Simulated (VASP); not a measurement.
# P in VASP: notebook

Runs on P. Level: r2SCAN. Tasks: single point.

Program: VASP 6.6.1. These are calculated values, not measurements. Logs are shortened: lines on timing, memory, paths and dates and some standing lists are left out, and cuts for length are marked.

**1. The cell of the first run**

The cell holds a slab with vacuum, 4 atoms: a = 3.448 Å, b = 36.600 Å, c = 4.632 Å, α = 90.00°, β = 90.00°, γ = 90.00°.

**2. Single point, r2SCAN (strain +0.050 along x and y, +0.000 along z)**

File POSCAR:

```
P
1.0
    3.4479141060      0.0000000000      0.0000000000
    0.0000000000     36.5998825395      0.0000000000
    0.0000000000      0.0000000000      4.6320847100
P
4
Direct
    0.0000000000      0.9702614300      0.5921507200
    0.0000000000      0.0297385700      0.4078492800
    0.5000000000      0.0297385700      0.0921507200
    0.5000000000      0.9702614300      0.9078492800
```

File INCAR.step1:

```
SYSTEM = P
PREC = Accurate ; ENCUT = 520
ISMEAR = 0 ; SIGMA = 0.05
LREAL = .False. ; LASPH = .True.
NELM = 80 ; NBANDS = 18
GGA = PE ; ALGO = Normal
EDIFF = 1E-4 ; LWAVE = .True.
LCHARG = .False.
```

File INCAR.step2:

```
SYSTEM = P
PREC = Accurate ; ENCUT = 520
EDIFF = 1E-6 ; ISMEAR = 0
SIGMA = 0.05 ; LREAL = .False.
LASPH = .True. ; NELM = 80
ALGO = Normal ; ISIF = 2
LWAVE = .False. ; LCHARG = .True.
METAGGA = R2SCAN ; LMIXTAU = .True.
LELF = .True. ; LVHAR = .True.
NBANDS = 18 ; ISTART = 1
```

File KPOINTS:

```
Automatic mesh
0
Gamma
  8 1 6
  0 0 0
```

Potentials or basis: VASP PAW PBE potentials, release 64 (P).

Started as:

```
cat potpaw_PBE.64/P/POTCAR > POTCAR
cp INCAR.step1 INCAR
mpirun -np 1 vasp_std > vasp.out
cp INCAR.step2 INCAR
mpirun -np 1 vasp_std > vasp.out
```

OUTCAR:

```text
SYSTEM = P
   PREC = Accurate
   ENCUT = 520
   EDIFF = 1E-6
   ISMEAR = 0
   LREAL = .False.
   LASPH = .True.
   NELM = 80
   ISIF = 2
   METAGGA = R2SCAN
   ISTART = 1

 ion  position               nearest neighbor table
   1  0.000  0.970  0.592-   4 2.26   4 2.26   2 2.34
   2  0.000  0.030  0.408-   3 2.26   3 2.26   1 2.34
   3  0.500  0.030  0.092-   2 2.26   2 2.26   4 2.34
   4  0.500  0.970  0.908-   1 2.26   1 2.26   3 2.34

  LATTYP: Found a simple orthorhombic cell.
 ALAT       =     3.4479141060
 B/A-ratio  =     1.3434455058
 C/A-ratio  =    10.6150795566

  Lattice vectors:

 A1 = (  -3.4479141060,   0.0000000000,   0.0000000000)
 A2 = (   0.0000000000,   0.0000000000,   4.6320847100)
 A3 = (   0.0000000000,  36.5998825395,   0.0000000000)

Analysis of symmetry for initial positions (statically):
=====================================================================
 Subroutine PRICEL returns:
 Original cell was already a primitive cell.

 Routine SETGRP: Setting up the symmetry group for a
 simple orthorhombic supercell.

 Subroutine GETGRP returns: Found  8 space group operations
 (whereof  4 operations were pure point group operations)
 out of a pool of  8 trial point group operations.

The static configuration has the point symmetry C_2h.
 The point group associated with its full space group is D_2h.

Analysis of symmetry for dynamics (positions and initial velocities):
=====================================================================
 Subroutine PRICEL returns:
 Original cell was already a primitive cell.

 Routine SETGRP: Setting up the symmetry group for a
 simple orthorhombic supercell.

 Subroutine GETGRP returns: Found  8 space group operations
 (whereof  4 operations were pure point group operations)
 out of a pool of  8 trial point group operations.

The dynamic configuration has the point symmetry C_2h.
 The point group associated with its full space group is D_2h.

 Subroutine INISYM returns: Found  8 space group operations
 (whereof  4 operations are pure point group operations),
 and found     1 'primitive' translations

----------------------------------------------------------------------------------------

                                     Primitive cell

  volume of cell :     584.5378

  direct lattice vectors                    reciprocal lattice vectors
     3.447914106  0.000000000  0.000000000     0.290030427  0.000000000  0.000000000
     0.000000000 36.599882540  0.000000000     0.000000000  0.027322492  0.000000000
     0.000000000  0.000000000  4.632084710     0.000000000  0.000000000  0.215885516

  length of vectors
     3.447914106 36.599882540  4.632084710     0.290030427  0.027322492  0.215885516

  position of ions in fractional coordinates (direct lattice)
     0.000000000  0.970261430  0.592150720
     0.000000000  0.029738570  0.407849280
     0.500000000  0.029738570  0.092150720
     0.500000000  0.970261430  0.907849280

  ion indices of the primitive-cell ions
   primitive index   ion index
                 1           1
                 2           2
                 3           3
                 4           4

----------------------------------------------------------------------------------------

 KPOINTS: Automatic mesh

Automatic generation of k-mesh.
 Grid dimensions read from file:
 generate k-points for:    8    1    6

 Generating k-lattice:

  Cartesian coordinates                     Fractional coordinates (reciprocal lattice)
     0.036253803  0.000000000  0.000000000     0.125000000  0.000000000  0.000000000
     0.000000000  0.027322492  0.000000000     0.000000000  1.000000000  0.000000000
     0.000000000  0.000000000  0.035980919     0.000000000  0.000000000  0.166666667

  Length of vectors
     0.036253803  0.027322492  0.035980919

  Shift w.r.t. Gamma in fractional coordinates (k-lattice)
     0.000000000  0.000000000  0.000000000

 Subroutine IBZKPT returns following result:
 ===========================================

 Found     20 irreducible k-points:

 Following reciprocal coordinates:
            Coordinates               Weight
  0.000000  0.000000  0.000000      1.000000
  0.125000  0.000000  0.000000      2.000000
  0.250000  0.000000  0.000000      2.000000
  0.375000  0.000000  0.000000      2.000000
  0.500000  0.000000  0.000000      1.000000
  0.000000  0.000000  0.166667      2.000000
[... 12 lines left out ...]
  0.375000  0.000000  0.500000      2.000000
  0.500000  0.000000  0.500000      1.000000
   k-points           NKPTS =     20   k-points in BZ     NKDIM =     20   number of bands    NBANDS=     18
   number of dos      NEDOS =    301   number of ions     NIONS =      4
   total plane-waves  NPLWV = 282240
   dimension x,y,z NGX =    28 NGY =  280 NGZ =   36
   dimension x,y,z NGXF=    56 NGYF=  560 NGZF=   72
   ions per type =               4
   NGX,Y,Z   is equivalent  to a cutoff of  13.50, 12.72, 12.92 a.u.
   NGXF,Y,Z  is equivalent  to a cutoff of  27.00, 25.44, 25.84 a.u.
 SYSTEM =  P
   PREC   = accura    normal or accurate (medium, high low for compatibility)
   ISTART =      1    job   : 0-new  1-cont  2-samecut
   ICHARG =      0    charge: 1-file 2-atom 10-const
   ISPIN  =      1    spin polarized calculation?
   LNONCOLLINEAR =      F non collinear calculations
   LSORBIT =      F    spin-orbit coupling
   LASPH  =      T    aspherical Exc in radial PAW
   ENCUT  =  520.0 eV  38.22 Ry    6.18 a.u.   6.41 68.05  8.61*2*pi/ulx,y,z
   NELM   =     80;   NELMIN=  2; NELMDL=  0     # of ELM steps
   EDIFF  = 0.1E-05   stopping-criterion for ELM
   LREAL  =      F    real-space projection
   EDIFFG = 0.1E-04   stopping-criterion for IOM
   NSW    =      0    number of steps for IOM
   IBRION =     -1    ionic relax: 0-MD 1-quasi-New 2-CG
   NFREE  =      0    steps in history (QN), initial steepest desc. (CG)
   ISIF   =      2    stress and relaxation
   ISYM   =      2    0-nonsym 1-usesym 2-fastsym
   POTIM  = 0.5000    time-step for ionic-motion
   TEBEG  =    0.0;   TEEND  =   0.0 temperature during run
   PSTRESS=    0.0 pullay stress
   NELECT =      20.0000    total number of electrons
   NUPDOWN=      -1.0000    fix difference up-down
   EMIN   =  10.00;   EMAX   =-10.00  energy-range for DOS
   EFERMI =   0.00;   METHOD = LEGACY
   ISMEAR =     0;   SIGMA  =   0.05  broadening in eV -4-tet -1-fermi 0-gaus
   EFERMI_NEDOS =   21; number of points for ismear=-14 and -15
   IALGO  =     38    algorithm
   IMIX   =      4    mixing-type and parameters
     AMIX     =   0.40;   BMIX     =  1.00
     AMIX_MAG =   1.60;   BMIX_MAG =  1.00
  volume/ion in A,a.u.               =     146.13       986.16
  Fermi-wavevector in a.u.,A,eV,Ry     =   0.531472  1.004337  3.843140  0.282463
  Thomas-Fermi vector in A             =   1.554512
   LORBIT       =      0    0 simple, 1 ext, 2 COOP (PROOUT), +10 PAW based schemes
   METAGGA = R2SCAN    functional components
   LHFCALC =     F    Hartree Fock is set to
   AEXX    =    0.0000 exact exchange contribution
   IVDW    =     0    specifies the selected vdW correction
   LEPSILON=     F    determine dielectric tensor
   LRPA    =     F    only Hartree local field effects (RPA)
 non-spin polarized calculation
 Gauss-broadening in eV      SIGMA  =   0.05
  energy-cutoff  :      520.00
  volume of cell :      584.54
 maximum number of plane-waves:     15833
 NGX is ok and might be reduce to    28

 number of electron      19.9999998 magnetization

 Free energy of the ion-electron system (eV)
  ---------------------------------------------------
  ext. energy  EPLUGINS =         0.00000000
  ---------------------------------------------------
  free energy    TOTEN  =       -35.57857047 eV

  energy without entropy =      -35.57857047  energy(sigma->0) =      -35.57857047

 E-fermi :  -3.4811     XC(G=0):  -1.6297

 val. band max:       -3.6975865295   @ k =   0.0000   0.0000   0.0000
 cond. band min:      -2.7746355878   @ k =   0.0000   0.0000   0.0000
 fundamental gap:      0.9229509417
 Fermi energy:        -3.4811089397

 k-point     1 :       0.0000    0.0000    0.0000
  band No.  band energies     occupation
      1     -18.9177      2.00000
      2     -16.6037      2.00000
      3     -12.9339      2.00000
      4      -9.3440      2.00000
      5      -8.6807      2.00000
      6      -7.9267      2.00000
[... 10 lines left out ...]
     17       1.5491      0.00000
     18       1.6930      0.00000

 k-point     2 :       0.1250    0.0000    0.0000
  band No.  band energies     occupation
      1     -18.7402      2.00000
      2     -16.4172      2.00000
      3     -13.0957      2.00000
      4      -9.2135      2.00000
      5      -9.0590      2.00000
      6      -8.2804      2.00000
[... 10 lines left out ...]
     17       1.5492      0.00000
     18       1.7454      0.00000

 k-point     3 :       0.2500    0.0000    0.0000
  band No.  band energies     occupation
      1     -18.2133      2.00000
      2     -15.8605      2.00000
      3     -13.7521      2.00000
      4     -10.4251      2.00000
      5      -9.0226      2.00000
      6      -8.8636      2.00000
[... 10 lines left out ...]
     17       2.0407      0.00000
     18       2.1225      0.00000

 k-point     4 :       0.3750    0.0000    0.0000
  band No.  band energies     occupation
      1     -17.3577      2.00000
      2     -14.9430      2.00000
      3     -14.9251      2.00000
      4     -12.1335      2.00000
      5      -8.9937      2.00000
      6      -8.4957      2.00000
[... 291 lines left out ...]
      4     -12.4094      2.00000
      5      -9.2094      2.00000
      6      -9.2094      2.00000
[... 10 lines left out ...]
     17       2.8426      0.00000
     18       2.8426      0.00000

 k-point    19 :       0.3750    0.0000    0.5000
  band No.  band energies     occupation
      1     -16.4317      2.00000
      2     -16.4317      2.00000
      3     -13.2806      2.00000
      4     -13.2806      2.00000
      5      -9.2883      2.00000
      6      -9.2883      2.00000
[... 10 lines left out ...]
     17       3.2645      0.00000
     18       3.2645      0.00000

 k-point    20 :       0.5000    0.0000    0.5000
  band No.  band energies     occupation
      1     -15.8934      2.00000
      2     -15.8934      2.00000
      3     -13.9679      2.00000
      4     -13.9679      2.00000
      5      -8.6751      2.00000
      6      -8.6751      2.00000
[... 10 lines left out ...]
     17       2.9950      0.00000
     18       2.9950      0.00000

------------------------ aborting loop because EDIFF is reached ----------------------------------------

  FORCE on cell =-STRESS in cart. coord.  units (eV):
  Direction    XX          YY          ZZ          XY          YZ          ZX
  --------------------------------------------------------------------------------------
  -------------------------------------------------------------------------------------
  Total       -5.2781902     -3.1507830     -1.7720817      0.0000000      0.0000000      0.0000000
  in kB      -14.4671504     -8.6360759     -4.8571521      0.0000000      0.0000000      0.0000000
  external PRESSURE =      -9.3201261 kB  Pullay stress =       0.0000000 kB

 VOLUME and BASIS-vectors are now :
 -----------------------------------------------------------------------------
  energy-cutoff  :      520.00
  volume of cell :      584.54
      direct lattice vectors                 reciprocal lattice vectors
     3.447914106  0.000000000  0.000000000     0.290030427  0.000000000  0.000000000
     0.000000000 36.599882540  0.000000000     0.000000000  0.027322492  0.000000000
     0.000000000  0.000000000  4.632084710     0.000000000  0.000000000  0.215885516

 POSITION                                       TOTAL-FORCE (eV/Angst)
 -----------------------------------------------------------------------------------
      0.00000     35.51145      2.74289         0.000000      0.719045      0.017445
      0.00000      1.08843      1.88919        -0.000000     -0.719045     -0.017445
      1.72396      1.08843      0.42685         0.000000     -0.719045      0.017445
      1.72396     35.51145      4.20523        -0.000000      0.719045     -0.017445
 -----------------------------------------------------------------------------------
    total drift:                                0.000000     -0.000000     -0.000000

  FREE ENERGIE OF THE ION-ELECTRON SYSTEM (eV)
  ---------------------------------------------------
  free  energy   TOTEN  =       -35.5785704702 eV

  energy  without entropy=      -35.5785704702  energy(sigma->0) =      -35.57857047
```

Run time: 13 min. Hardware: 1 thread of Intel Xeon 6975P-C (Granite Rapids), shared host; peak memory 0.75 GiB.

Results:

| Item | Value |
| --- | --- |
| Free energy | -35.5786 eV |
| Largest force | 0.719 eV/Å |
| Band gap on the k mesh | 0.92 eV |

Forces on the atoms (eV/Å):
```
P    0.000  0.719  0.017
P    0.000 -0.719 -0.017
P    0.000 -0.719  0.017
P    0.000  0.719 -0.017
```

Levels at points of the mesh, in eV from the valence-band top:
| k point | band 7 | band 8 | band 9 | band 10 | band 11 | band 12 | band 13 | band 14 |
| --- | --- | --- | --- | --- | --- | --- | --- | --- |
| (0.00, 0.00, 0.00) | -3.90 | -2.43 | -1.58 | 0.00 | 0.92 | 1.38 | 2.21 | 3.30 |
| (0.50, 0.00, 0.00) | -2.76 | -2.76 | -2.02 | -2.02 | 1.49 | 1.49 | 2.52 | 2.52 |
| (0.00, 0.00, 0.50) | -2.97 | -2.97 | -1.24 | -1.24 | 1.70 | 1.70 | 3.51 | 3.51 |
| (0.50, 0.00, 0.50) | -4.59 | -4.59 | -1.29 | -1.29 | 2.33 | 2.33 | 4.32 | 4.32 |

Caveat: the cell differs from its parent crystal (strain +0.050 along x and y, +0.000 along z); there is no dipole correction, which matters where the two faces differ; the PAW data sets were made with another functional, which shifts forces and pressure a little.

**3. Single point, r2SCAN (strain +0.050 along x and y, +0.050 along z)**

POSCAR, as its differences from that of step 2:

```diff
@@ -4,3 +4,3 @@
     0.0000000000     36.5998825395      0.0000000000
-    0.0000000000      0.0000000000      4.6320847100
+    0.0000000000      0.0000000000      4.8636889455
 P
```

File INCAR.step1:

```
SYSTEM = P
PREC = Accurate
ENCUT = 520
ISMEAR = 0
SIGMA = 0.05
LREAL = .FALSE.
LASPH = .TRUE.
NELM = 100
NBANDS = 18
GGA = PE
ALGO = Normal
EDIFF = 1E-4
LWAVE = .TRUE.
LCHARG = .FALSE.
```

File INCAR.step2:

```
SYSTEM = P
PREC = Accurate
ENCUT = 520
EDIFF = 1E-6
ISMEAR = 0
SIGMA = 0.05
LREAL = .FALSE.
LASPH = .TRUE.
NELM = 100
ALGO = Normal
ISIF = 2
LWAVE = .FALSE.
LCHARG = .TRUE.
METAGGA = R2SCAN
LMIXTAU = .TRUE.
LELF = .TRUE.
LVHAR = .TRUE.
NBANDS = 18
ISTART = 1
```

File KPOINTS:

```
regular mesh
0
G
  8 1 6
  0 0 0
```

Potentials or basis: VASP PAW PBE potentials, release 64 (P).

Started as:

```
cat potpaw_PBE.64/P/POTCAR > POTCAR
cp INCAR.step1 INCAR
mpirun -np 1 vasp_std > vasp.out
cp INCAR.step2 INCAR
mpirun -np 1 vasp_std > vasp.out
```

Wall time 10 min (1 thread of Intel Xeon 6975P-C (Granite Rapids), shared host); peak memory 0.77 GiB.

It converged, with:

```yaml
Free_energy: -35.4198 eV
Largest_force: 1.002 eV/Å
Band_gap_on_the_k_mesh: 1.23 eV
```

Forces in eV/Å, atoms in the order of the input:
```
P    0.000  0.789  0.618
P    0.000 -0.789 -0.618
P    0.000 -0.789  0.618
P    0.000  0.789 -0.618
```

Levels at points of the mesh, in eV from the valence-band top:
```tsv
k point	band 8	band 9	band 10	band 11	band 12	band 13
(0.00, 0.00, 0.00)	-1.82	-1.33	0.00	1.23	1.92	2.55
(0.50, 0.00, 0.00)	-2.60	-1.75	-1.75	1.50	1.50	2.60
(0.00, 0.00, 0.50)	-2.53	-1.28	-1.28	2.03	2.03	3.69
(0.50, 0.00, 0.50)	-4.24	-1.01	-1.01	2.53	2.53	3.84
```

Caveat: the cell differs from its parent crystal (strain +0.050 along x and y, +0.050 along z); there is no dipole correction, which matters where the two faces differ; the PAW data sets were made with another functional, which shifts forces and pressure a little.
